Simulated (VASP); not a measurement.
The system is Ga2O3.

```
CELL_PARAMETERS angstrom
6.14024 -1.52378 0.00000
6.14024 1.52378 0.00000
-1.38413 0.00000 5.65035
ATOMIC_POSITIONS crystal
Ga 0.34116 0.34116 0.68527
Ga 0.65884 0.65884 0.31473
Ga 0.90953 0.90953 0.20521
Ga 0.09047 0.09047 0.79479
O 0.50353 0.50353 0.74334
O 0.49647 0.49647 0.25666
O 0.82663 0.82663 0.43677
O 0.17337 0.17337 0.56323
O 0.16451 0.16451 0.10915
O 0.83549 0.83549 0.89085
```

Base run:

* Program: VASP 6.6.1
* Functional: PBE
* Potentials or basis: VASP PAW PBE potentials, release 64 (Ga_d, O)
* Cutoff: 520 eV
* k mesh: 8 × 8 × 4
* Occupations: gaussian, width 0.01 eV
* Spin: no spin polarisation

Its results: band gap on the k mesh 2.29 eV (least direct gap 2.31 eV); pressure 7.4 GPa; largest force 0.171 eV/Å.

Problem. The run is repeated on the same cell with these changes: functional from PBE to LDA; potentials or basis from VASP PAW PBE potentials, release 64 (Ga_d, O) to VASP PAW LDA potentials, release 64 (Ga_d, O). What comes out?

Solution. Band gap on the k mesh 2.20 eV (least direct gap 2.23 eV); pressure -4.9 GPa; largest force 0.094 eV/Å.

Caveats: the cell stands under pressure (at least some runs); the cell stands under tension (at least some runs).

A k mesh can miss the band edges.

Wall-clock times with 10 atoms in the input: LDA single point, 6.5 min; PBE single point, 7.3 min. They ran on 2 MPI ranks of Intel Xeon Platinum 8259CL (Skylake/Cascade Lake). Launch command: `mpirun -np 2 vasp_std > vasp.out`. This isn't a like-for-like benchmark. The hosts were shared with other jobs.
